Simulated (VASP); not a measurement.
Set up this calculation in VASP 6.6.1, as the native input.

```
Task                   : single point
Functional             : LDA
Potentials or basis    : VASP PAW LDA potentials, release 64 (N, Ta_pv, Al)
Cutoff                 : 520 eV
k mesh                 : 15 × 15 × 1
Occupations            : methfessel-paxton, width 0.1 eV
Spin                   : no spin polarisation
Dipole correction      : yes
Further INCAR settings : ALGO = Normal; EDIFF = 1e-06; NBANDS = 44; NELMDL = -8
```

The structure of Ta3Al4N4 (an interface model) lies in POSCAR:

```
Ta3Al4N4
1.0
    2.9080631866      0.0000000000      0.0000000000
   -1.4540315933      2.5184565954      0.0000000000
    0.0000000000      0.0000000000     28.3988746563
N Ta Al
4 3 4
Direct
    0.3333333333      0.6666666667      0.2112759774
    0.3333333333      0.6666666667      0.3029989204
    0.3333333333      0.6666666667      0.4018815483
    0.3333333333      0.6666666667      0.5013858053
    0.0000000000      0.0000000000      0.2478120289
    0.0000000000      0.0000000000      0.3509420075
    0.0000000000      0.0000000000      0.4511357612
    0.6666666667      0.3333333333      0.5403284203
    0.3333333333      0.6666666667      0.6169230809
    1.0000000000      0.0000000000      0.6927722905
    0.6666666667      0.3333333333      0.7702184524
```

One way to write it, as run:

INCAR

```
SYSTEM = Ta3Al4N4
PREC     = Accurate       ! precision mode
ENCUT    = 520            ! plane-wave cutoff, eV
EDIFF    = 1E-6           ! SCF threshold, eV
ISMEAR   = 1              ! smearing method
SIGMA    = 0.1            ! smearing width, eV
LREAL    = .False.        ! projectors in reciprocal space
LASPH    = .True.         ! aspherical terms in the spheres
NELM     = 120            ! most SCF steps
ALGO     = Normal         ! electronic algorithm
ISIF     = 2              ! what is computed and relaxed
LWAVE    = .False.        ! write WAVECAR
LCHARG   = .False.        ! write CHGCAR
LDIPOL   = .True.       
IDIPOL   = 3            
DIPOL    = 0.5 0.5 0.463
NBANDS   = 44             ! bands
GGA_COMPAT= .False.      
NELMDL   = -8
```

KPOINTS

```
regular mesh
0
Gamma
  15 15 1
  0 0 0
```

Potentials or basis: VASP PAW LDA potentials, release 64 (N, Ta_pv, Al).

Launch:

```bash
$ cat potpaw_LDA.64/N/POTCAR potpaw_LDA.64/Ta_pv/POTCAR potpaw_LDA.64/Al/POTCAR > POTCAR
$ mpirun -np 1 vasp_std > vasp.out
```

Results of the run:

```json
{
  "Largest force": "0.201 eV/Å",
  "Band gap on the k mesh": "zero (an odd number of electrons rules out a gap without spin polarisation)"
}
```

Caveat: spin-orbit coupling is left out, which moves the levels of the heavy elements.

It took 32 min on 1 thread of Intel Xeon 8259CL, on a shared host, peak memory 0.42 GiB.
